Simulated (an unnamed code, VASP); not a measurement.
Al3InSb4: VASP beside the unnamed code

```
Al In Sb
1.0
     6.32310    0.00157   -0.00202
     0.00159    6.32087    0.00127
    -3.16430   -3.15999    6.31607
Al In Sb
3 1 4
Direct
  0.49999 0.50010 0.00008
  0.75011 0.24994 0.50008
  0.25023 0.74990 0.50003
  0.99992 0.99991 0.00000
  0.86847 0.86845 0.25894
  0.39040 0.39034 0.25879
  0.60942 0.13171 0.74108
  0.13147 0.60966 0.74102
```

Change from the starting cell: cell x1, atoms moved at random (sigma 0.15 Å) and cell strained at random (1.5 %), then relaxed without symmetry.

Alike in both runs: functional PBE; k mesh 4 × 4 × 4; occupations gaussian, width 0.1 eV; no spin polarisation.

The unnamed code relaxed the structure, and its values are those at the end. VASP's run is a single point on that final structure, the one shown.

```csv
,VASP,unnamed code
version,VASP 6.6.1,unnamed code
potentials or method,"VASP PAW PBE potentials, release 64 (Al, In_d, Sb)","scalar-relativistic, plane waves, PAW"
plane-wave cutoff (eV),520,420
valence electrons in the cell,42,82
```

```tsv
	VASP	unnamed code	unnamed code less VASP
gap on the k mesh at the Fermi level (eV)	0.79	0.79	-0.003
least direct gap on the mesh (eV)	0.79	0.79	-0.003
pressure (GPa)	0.1	0.0	-0.12
rms of the force components (eV/Å)	0.008	0.003	-0.0051
```

The functional is the same, so the differences come from potentials, cutoffs and numerics. VASP's potentials hold 42 valence electrons a cell and the unnamed code's 82, so a difference there can come from the potentials and not from the codes.

Neither program's run includes spin-orbit coupling.

Run times:

|  | VASP | unnamed code |
| --- | --- | --- |
| wall time | not given | 46 s |
| run on | 1 core | 4 threads |
| processor | Intel Xeon 6975P-C (Granite Rapids) | Arm Neoverse V2 |
| launch command | `mpirun -np 1 vasp_std > vasp.out` | `dft run input.yaml --threads 4 --pin off --max-ram 8192MiB --backend cpu --events-out ev --progress --plain --runs-dir out` |

Each run was timed once on a shared host, so it is rough. The unnamed code's time covers its whole relaxation, of 5 steps. The unnamed code was a development build. These times show the scale of the cost.
